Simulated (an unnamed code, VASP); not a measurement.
Ga27As26: VASP beside the unnamed code

```
Ga As
1.0
     0.00000    8.48055    8.48055
     8.48055    0.00000    8.48055
     8.48055    8.48055    0.00000
Ga As
27 26
Cartesian
  0.0168 0.0117 0.0184
  2.8474 2.8413 -0.0133
  5.6572 5.6565 -0.0252
  2.7970 0.0296 2.7933
  5.6715 2.8220 2.8271
  8.4845 5.6389 2.8269
  5.6543 -0.0227 5.6526
  8.4843 2.8216 5.6396
  11.3313 5.6574 5.6499
  0.0085 2.8182 2.8195
  2.8222 5.6717 2.8254
  5.6384 8.4836 2.8252
  2.8270 2.8213 5.6671
  5.6538 5.6525 5.6545
  8.4853 8.4803 5.6671
  5.6398 2.8215 8.4819
  8.4850 5.6697 8.4856
  11.3043 8.4859 8.4845
  -0.0234 5.6546 5.6537
  2.8214 8.4831 5.6375
  5.6574 11.3322 5.6508
  2.8274 5.6378 8.4821
  5.6720 8.4793 8.4861
  8.4880 11.3025 8.4852
  5.6532 5.6558 11.3311
  8.4865 8.4862 11.3020
  11.3040 11.3038 11.3012
  4.2343 4.2337 1.4256
  7.0809 7.0802 1.4220
  4.2249 1.4176 4.2220
  7.0686 4.2393 4.2427
  9.8909 7.0840 4.2223
  7.0834 1.4184 7.0819
  9.8868 4.2307 7.0774
  12.7181 7.0718 7.0699
  1.4222 4.2274 4.2282
  4.2405 7.0671 4.2419
  7.0807 9.8862 4.2282
  4.2415 4.2377 7.0665
  7.0688 7.0653 7.0669
  9.8950 9.8930 7.0707
  7.0801 4.2271 9.8857
  9.8952 7.0735 9.8938
  12.7169 9.8937 9.8941
  1.4216 7.0796 7.0811
  4.2334 9.8831 7.0765
  7.0730 12.7170 7.0709
  4.2258 7.0815 9.8872
  7.0735 9.8943 9.8936
  9.8949 12.7173 9.8937
  7.0725 7.0720 12.7160
  9.8952 9.8950 12.7147
  12.7179 12.7176 12.7162
```

Alike in both runs: task single point; functional PBE; k mesh 1 × 1 × 1; occupations gaussian, width 0.05 eV; collinear spin.

|  | VASP | unnamed code |
| --- | --- | --- |
| version | VASP 6.6.1 | unnamed code |
| potentials or method | VASP PAW PBE potentials, release 64 (Ga_d, As_d) | scalar-relativistic, plane waves, PAW |
| plane-wave cutoff (eV) | 400 | 420 |
| valence electrons in the cell | 741 | 741 |

```tsv
	VASP	unnamed code	unnamed code less VASP
rms of the force components (eV/Å)	0.006	0.006	0.0000
net moment per atom (μB)	0.00	0.00	0.000
```

Atom by atom the forces differ by 0.002 eV/Å (rms over components). With one functional, cell and mesh, what is left measures potentials, basis and numerics. The unnamed code's warnings: seeded moment not kept.

How long it took:

|  | VASP | unnamed code |
| --- | --- | --- |
| wall time | not given | 134 s |
| run on | 1 core | 8 threads |
| processor | Intel Xeon Platinum 8259CL (Skylake/Cascade Lake) | Arm Neoverse V1 |
| launch command | `mpirun -np 1 vasp_gam > vasp.out` | `dft run input.yaml --threads 8 --pin off --max-ram 16384MiB --backend cpu --events-out ev --progress --plain --runs-dir out` |

Each run was timed once on a shared host, so it is rough. A run may also have computed things that aren't shown. The unnamed code was a development build. These times show the scale of the cost.
